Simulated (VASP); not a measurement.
# K (Im-3m) in VASP: single point with PBE

Aim: the single point of K with PBE.

Program: VASP 6.6.1. These are calculated values, not measurements. Logs are shortened: lines on timing, memory, paths and dates and some standing lists are left out, and cuts for length are marked.

**1. The cell of the first run**

The structure is cubic, space group Im-3m (No. 229). Conventional cell: a = 5.089 Å, b = 5.089 Å, c = 5.089 Å, α = 90.00°, β = 90.00°, γ = 90.00°. K (site symmetry m-3m) has 14 K at 4.41 to 5.09 Å within 5.8 Å.

**2. Single point, PBE**

POSCAR

```
K
1.0
   -2.5446220000      2.5446220000      2.5446220000
    2.5446220000     -2.5446220000      2.5446220000
    2.5446220000      2.5446220000     -2.5446220000
K
1
Direct
    0.0000000000      0.0000000000      0.0000000000
```

INCAR.step1

```
SYSTEM = K
PREC = Accurate ; ENCUT = 520
EDIFF = 1E-6 ; ISMEAR = -1
SIGMA = 0.0685 ; LREAL = .False.
LASPH = .True. ; NELM = 100
ALGO = Normal ; ISIF = 2
LWAVE = .False. ; LCHARG = .True.
GGA = PE ; NBANDS = 10
```

KPOINTS.step1

```
Automatic mesh
0
Gamma
  9 9 9
  0 0 0
```

INCAR.step2

```
SYSTEM = K
PREC = Accurate ; ENCUT = 520
EDIFF = 1E-6 ; ISMEAR = -5
SIGMA = 0.0685 ; LREAL = .False.
LASPH = .True. ; NELM = 100
ALGO = Normal ; ISIF = 2
LWAVE = .False. ; LCHARG = .False.
GGA = PE ; LORBIT = 10
NBANDS = 10 ; NEDOS = 2001
ICHARG = 11
```

KPOINTS.step2

```
Automatic mesh
0
Gamma
  14 14 14
  0 0 0
```

Potentials or basis: VASP PAW PBE potentials, release 64 (K_sv).

Launch:

```bash
cat potpaw_PBE.64/K_sv/POTCAR > POTCAR
cp INCAR.step1 INCAR
cp KPOINTS.step1 KPOINTS
mpirun -np 1 vasp_std > vasp.out
cp INCAR.step2 INCAR
cp KPOINTS.step2 KPOINTS
mpirun -np 1 vasp_std > vasp.out
```

OUTCAR:

```text
SYSTEM = K
   PREC = Accurate
   ENCUT = 520
   EDIFF = 1E-6
   ISMEAR = -5
   LREAL = .False.
   LASPH = .True.
   NELM = 100
   ISIF = 2
   GGA = PE
   LORBIT = 10
   ICHARG = 11

 ion  position               nearest neighbor table
   1  0.000  0.000  0.000-

  LATTYP: Found a body centered cubic cell.
 ALAT       =     5.0892440000

  Lattice vectors:

 A1 = (  -2.5446220000,   2.5446220000,   2.5446220000)
 A2 = (   2.5446220000,  -2.5446220000,   2.5446220000)
 A3 = (   2.5446220000,   2.5446220000,  -2.5446220000)

Analysis of symmetry for initial positions (statically):
=====================================================================
 Subroutine PRICEL returns:
 Original cell was already a primitive cell.

 Routine SETGRP: Setting up the symmetry group for a
 body centered cubic supercell.

 Subroutine GETGRP returns: Found 48 space group operations
 (whereof 48 operations were pure point group operations)
 out of a pool of 48 trial point group operations.

The static configuration has the point symmetry O_h .

Analysis of symmetry for dynamics (positions and initial velocities):
=====================================================================
 Subroutine PRICEL returns:
 Original cell was already a primitive cell.

 Routine SETGRP: Setting up the symmetry group for a
 body centered cubic supercell.

 Subroutine GETGRP returns: Found 48 space group operations
 (whereof 48 operations were pure point group operations)
 out of a pool of 48 trial point group operations.

The dynamic configuration has the point symmetry O_h .

 Subroutine INISYM returns: Found 48 space group operations
 (whereof 48 operations are pure point group operations),
 and found     1 'primitive' translations

----------------------------------------------------------------------------------------

                                     Primitive cell

  volume of cell :      65.9067

  direct lattice vectors                    reciprocal lattice vectors
    -2.544622000  2.544622000  2.544622000     0.000000000  0.196492839  0.196492839
     2.544622000 -2.544622000  2.544622000     0.196492839  0.000000000  0.196492839
     2.544622000  2.544622000 -2.544622000     0.196492839  0.196492839  0.000000000

  length of vectors
     4.407414590  4.407414590  4.407414590     0.277882837  0.277882837  0.277882837

  position of ions in fractional coordinates (direct lattice)
     0.000000000  0.000000000  0.000000000

  ion indices of the primitive-cell ions
   primitive index   ion index
                 1           1

----------------------------------------------------------------------------------------

 KPOINTS: Automatic mesh

Automatic generation of k-mesh.
 Grid dimensions read from file:
 generate k-points for:   14   14   14

 Generating k-lattice:

  Cartesian coordinates                     Fractional coordinates (reciprocal lattice)
     0.000000000  0.014035203  0.014035203     0.071428571  0.000000000  0.000000000
     0.014035203  0.000000000  0.014035203     0.000000000  0.071428571  0.000000000
     0.014035203  0.014035203  0.000000000     0.000000000  0.000000000  0.071428571

  Length of vectors
     0.019848774  0.019848774  0.019848774

  Shift w.r.t. Gamma in fractional coordinates (k-lattice)
     0.000000000  0.000000000  0.000000000

 TETIRR: Found   3105 inequivalent tetrahedra from    16464

 Subroutine IBZKPT returns following result:
 ===========================================

 Found    104 irreducible k-points:

 Following reciprocal coordinates:
            Coordinates               Weight
  0.000000  0.000000  0.000000      1.000000
  0.071429  0.000000  0.000000     12.000000
  0.142857  0.000000  0.000000     12.000000
  0.214286  0.000000  0.000000     12.000000
  0.285714  0.000000  0.000000     12.000000
  0.357143  0.000000  0.000000     12.000000
[... 16 lines left out ...]
  0.285714  0.285714  0.000000     24.000000
  0.357143  0.285714  0.000000     24.000000
 [... further k-points ...]
   k-points           NKPTS =    104   k-points in BZ     NKDIM =    104   number of bands    NBANDS=     10
   number of dos      NEDOS =   2001   number of ions     NIONS =      1
   total plane-waves  NPLWV =  46656
   dimension x,y,z NGX =    36 NGY =   36 NGZ =   36
   dimension x,y,z NGXF=    72 NGYF=   72 NGZF=   72
   ions per type =               1
   NGX,Y,Z   is equivalent  to a cutoff of  13.58, 13.58, 13.58 a.u.
   NGXF,Y,Z  is equivalent  to a cutoff of  27.16, 27.16, 27.16 a.u.
 SYSTEM =  K
   PREC   = accura    normal or accurate (medium, high low for compatibility)
   ISTART =      0    job   : 0-new  1-cont  2-samecut
   ICHARG =     11    charge: 1-file 2-atom 10-const
   ISPIN  =      1    spin polarized calculation?
   LNONCOLLINEAR =      F non collinear calculations
   LSORBIT =      F    spin-orbit coupling
   LASPH  =      T    aspherical Exc in radial PAW
   ENCUT  =  520.0 eV  38.22 Ry    6.18 a.u.   8.19  8.19  8.19*2*pi/ulx,y,z
   NELM   =    100;   NELMIN=  2; NELMDL=  0     # of ELM steps
   EDIFF  = 0.1E-05   stopping-criterion for ELM
   LREAL  =      F    real-space projection
   EDIFFG = 0.1E-04   stopping-criterion for IOM
   NSW    =      0    number of steps for IOM
   IBRION =     -1    ionic relax: 0-MD 1-quasi-New 2-CG
   NFREE  =      0    steps in history (QN), initial steepest desc. (CG)
   ISIF   =      2    stress and relaxation
   ISYM   =      2    0-nonsym 1-usesym 2-fastsym
   POTIM  = 0.5000    time-step for ionic-motion
   TEBEG  =    0.0;   TEEND  =   0.0 temperature during run
   PSTRESS=    0.0 pullay stress
   NELECT =       9.0000    total number of electrons
   NUPDOWN=      -1.0000    fix difference up-down
   EMIN   =  10.00;   EMAX   =-10.00  energy-range for DOS
   EFERMI =   0.00;   METHOD = LEGACY
   ISMEAR =    -5;   SIGMA  =   0.07  broadening in eV -4-tet -1-fermi 0-gaus
   EFERMI_NEDOS =   21; number of points for ismear=-14 and -15
   IALGO  =     38    algorithm
   IMIX   =      4    mixing-type and parameters
     AMIX     =   0.40;   BMIX     =  1.00
     AMIX_MAG =   1.60;   BMIX_MAG =  1.00
  volume/ion in A,a.u.               =      65.91       444.76
  Fermi-wavevector in a.u.,A,eV,Ry     =   0.843035  1.593106  9.669775  0.710708
  Thomas-Fermi vector in A             =   1.957838
   LORBIT       =     10    0 simple, 1 ext, 2 COOP (PROOUT), +10 PAW based schemes
   GGA     = PE    functional components
   LHFCALC =     F    Hartree Fock is set to
   AEXX    =    0.0000 exact exchange contribution
   IVDW    =     0    specifies the selected vdW correction
   LEPSILON=     F    determine dielectric tensor
   LRPA    =     F    only Hartree local field effects (RPA)
 non-spin polarized calculation
 Fermi weights with tetrahedron method with Bloechl corrections
  energy-cutoff  :      520.00
  volume of cell :       65.91
 maximum number of plane-waves:      1830
 NGX is ok and might be reduce to    36

 number of electron       9.0000001 magnetization

 Free energy of the ion-electron system (eV)
  ---------------------------------------------------
  ext. energy  EPLUGINS =         0.00000000
  ---------------------------------------------------
  free energy    TOTEN  =        -1.03602353 eV

  energy without entropy =       -1.03602353  energy(sigma->0) =       -1.03602353

 E-fermi :   0.1650     XC(G=0):  -5.9229

 val. band max:        0.1174551201   @ k =   0.2857   0.2143   0.0000
 cond. band min:       0.1594670557   @ k =   0.3571   0.0714   0.0714
 fundamental gap:      0.0420119355
 Fermi energy:         0.1649902186

 k-point     1 :       0.0000    0.0000    0.0000
  band No.  band energies     occupation
      1     -31.9376      2.00000
      2     -15.3774      2.00000
      3     -15.3774      2.00000
      4     -15.3774      2.00000
      5      -2.1797      2.00000
      6       4.5345      0.00000
      7       4.5345      0.00000
      8       4.5345      0.00000
      9       5.5140      0.00000
     10       5.5140      0.00000

 k-point     2 :       0.0714    0.0000    0.0000
  band No.  band energies     occupation
      1     -31.9373      2.00000
      2     -15.3825      2.00000
      3     -15.3791      2.00000
      4     -15.3774      2.00000
      5      -2.1101      2.00000
      6       4.4427      0.00000
      7       4.4447      0.00000
      8       4.5926      0.00000
      9       5.3795      0.00000
     10       5.4969      0.00000

 k-point     3 :       0.1429    0.0000    0.0000
  band No.  band energies     occupation
      1     -31.9363      2.00000
      2     -15.3965      2.00000
      3     -15.3836      2.00000
      4     -15.3775      2.00000
      5      -1.9040      2.00000
      6       4.0736      0.00000
      7       4.2217      0.00000
      8       4.7655      0.00000
      9       5.2542      0.00000
     10       5.4658      0.00000

 k-point     4 :       0.2143    0.0000    0.0000
  band No.  band energies     occupation
      1     -31.9350      2.00000
      2     -15.4166      2.00000
      3     -15.3902      2.00000
      4     -15.3775      2.00000
      5      -1.5695      2.00000
      6       3.4768      0.00000
      7       3.9515      0.00000
      8       5.0494      0.00000
      9       5.2917      0.00000
     10       5.4614      0.00000
[... 222 lines left out ...]
 k-point    22 :       0.3571    0.2143    0.0000
  band No.  band energies     occupation
      1     -31.9302      2.00000
      2     -15.4623      2.00000
      3     -15.4245      2.00000
      4     -15.3877      2.00000
      5       0.7362     -0.05718
      6       1.3703      0.00000
      7       2.5668      0.00000
      8       5.0006      0.00000
      9       5.7354      0.00000
     10       6.0111      0.00000

 k-point    23 :       0.2857    0.2857    0.0000
  band No.  band energies     occupation
      1     -31.9301      2.00000
      2     -15.4568      2.00000
      3     -15.4301      2.00000
      4     -15.3890      2.00000
      5       0.6927     -0.06224
      6       1.7221      0.00000
      7       2.2261      0.00000
      8       5.0974      0.00000
      9       5.4977      0.00000
     10       5.9946      0.00000

 k-point    24 :       0.3571    0.2857    0.0000
  band No.  band energies     occupation
      1     -31.9299      2.00000
      2     -15.4529      2.00000
      3     -15.4376      2.00000
      4     -15.3895      2.00000
      5       1.2424     -0.00022
      6       1.3191      0.00000
      7       2.0316      0.00000
      8       5.0409      0.00000
      9       5.6585      0.00000
     10       5.7947      0.00000

 [... further k-points ...]

------------------------ aborting loop because EDIFF is reached ----------------------------------------

  FORCE on cell =-STRESS in cart. coord.  units (eV):
  Direction    XX          YY          ZZ          XY          YZ          ZX
  --------------------------------------------------------------------------------------
  -------------------------------------------------------------------------------------
  Total        0.1989356      0.1989356      0.1989356      0.0000000     -0.0000000      0.0000000
  in kB        4.8360782      4.8360782      4.8360782      0.0000000     -0.0000000      0.0000000
  external PRESSURE =       4.8360782 kB  Pullay stress =       0.0000000 kB

 VOLUME and BASIS-vectors are now :
 -----------------------------------------------------------------------------
  energy-cutoff  :      520.00
  volume of cell :       65.91
      direct lattice vectors                 reciprocal lattice vectors
    -2.544622000  2.544622000  2.544622000     0.000000000  0.196492839  0.196492839
     2.544622000 -2.544622000  2.544622000     0.196492839  0.000000000  0.196492839
     2.544622000  2.544622000 -2.544622000     0.196492839  0.196492839  0.000000000

 POSITION                                       TOTAL-FORCE (eV/Angst)
 -----------------------------------------------------------------------------------
      0.00000      0.00000      0.00000        -0.000000      0.000000      0.000000
 -----------------------------------------------------------------------------------
    total drift:                               -0.000000      0.000000      0.000000

  FREE ENERGIE OF THE ION-ELECTRON SYSTEM (eV)
  ---------------------------------------------------
  free  energy   TOTEN  =        -1.0360235267 eV

  energy  without entropy=       -1.0360235267  energy(sigma->0) =       -1.03602353

 total charge

# of ion       s       p       d       tot
------------------------------------------
    1        1.984   5.555   0.006   7.544
```

Wall time 55 s (1 thread of Intel Xeon Platinum 8259CL at 2.50GHz (Skylake/Cascade Lake), shared host); peak memory 0.23 GiB.

What came out:

```yaml
Valence_electrons_inside_the_program's_atomic_spheres: K 7.54
```

Levels at points of the mesh, in eV from the Fermi level:
| k point | band 3 | band 4 | band 5 | band 6 | band 7 | band 8 |
| --- | --- | --- | --- | --- | --- | --- |
| (0.00, 0.00, 0.00) | -15.54 | -15.54 | -2.34 | 4.37 | 4.37 | 4.37 |
| (0.50, 0.00, 0.00) | -15.58 | -15.54 | 0.41 | 0.72 | 3.17 | 5.07 |
| (0.50, 0.50, 0.50) | -15.61 | -15.61 | 1.58 | 1.58 | 3.76 | 3.76 |
